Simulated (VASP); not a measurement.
## Ir4F: relaxation of the atoms with PBE

System: Ir4F, a slab with vacuum.

```
Ir F
1.0
     2.73676    0.00000    0.00000
     0.00000    3.87036    0.00000
     0.00000    0.00000   19.45994
Ir F
4 1
Cartesian
  1.3684 1.9352 4.0000
  0.0000 0.0000 5.3684
  1.3684 1.9352 6.7220
  0.0000 0.0000 7.9599
  0.0000 0.4838 9.7878
```

```yaml
Program: VASP 6.6.1
Task: relaxation of the atoms
Functional: PBE
Potentials_or_basis: VASP PAW PBE potentials, release 64 (Ir, F)
Cutoff: 520 eV
k_mesh: 10 × 7 × 1
Occupations: gaussian, width 0.1 eV
Spin: no spin polarisation
Dipole_correction: yes
Atoms_held_fixed_from_0: "[0, 1, 2, 3]"
Further_INCAR_settings: ALGO = Normal; EDIFF = 1e-06; IBRION = 2; EDIFFG = -0.025; NSW = 36
Atoms_held_along_some_axes_from_0: atom 4 along a and b
```

```
Energy gained by relaxing : 0.3 meV/atom
Ionic steps               : 3
Band gap on the k mesh    : zero (an odd number of electrons rules out a gap without spin polarisation)
```

Step by step:
| step | energy change (eV) | largest force on free atoms (eV/Å) | pressure (GPa) |
| --- | --- | --- | --- |
| 1 | 0.0000 | 0.2804 | -2.34 |
| 2 | -0.0015 | 0.0553 | -2.52 |
| 3 | -0.0016 | 0.0022 | -2.50 |

Final structure:
```cif
data_structure
_symmetry_space_group_name_H-M 'P 1'
_symmetry_Int_Tables_number 1
_cell_length_a 2.7368
_cell_length_b 3.8704
_cell_length_c 19.4599
_cell_angle_alpha 90.000
_cell_angle_beta 90.000
_cell_angle_gamma 90.000
_cell_volume 206.12
loop_
_atom_site_label
_atom_site_type_symbol
_atom_site_fract_x
_atom_site_fract_y
_atom_site_fract_z
_atom_site_occupancy
Ir1 Ir 0.50000 0.50000 0.20555 1
Ir2 Ir 0.00000 0.00000 0.27587 1
Ir3 Ir 0.50000 0.50000 0.34543 1
Ir4 Ir 0.00000 0.00000 0.40904 1
F1 F 0.00000 0.12500 0.50355 1
```

Levels at points of the mesh, in eV from the Fermi level:
```tsv
k point	band 18	band 19	band 20	band 21	band 22	band 23	band 24	band 25
(0.00, 0.00, 0.00)	-1.64	-1.53	-0.99	-0.37	-0.10	0.16	0.26	0.58
(0.50, 0.00, 0.00)	-0.19	-0.06	0.45	0.50	0.90	1.10	1.30	2.94
```

It took 8.4 min on 1 thread of Intel Xeon 8481C, with other jobs on the host, peak memory 0.36 GiB.

Caveat: spin-orbit coupling is left out, which moves the levels of the heavy elements.
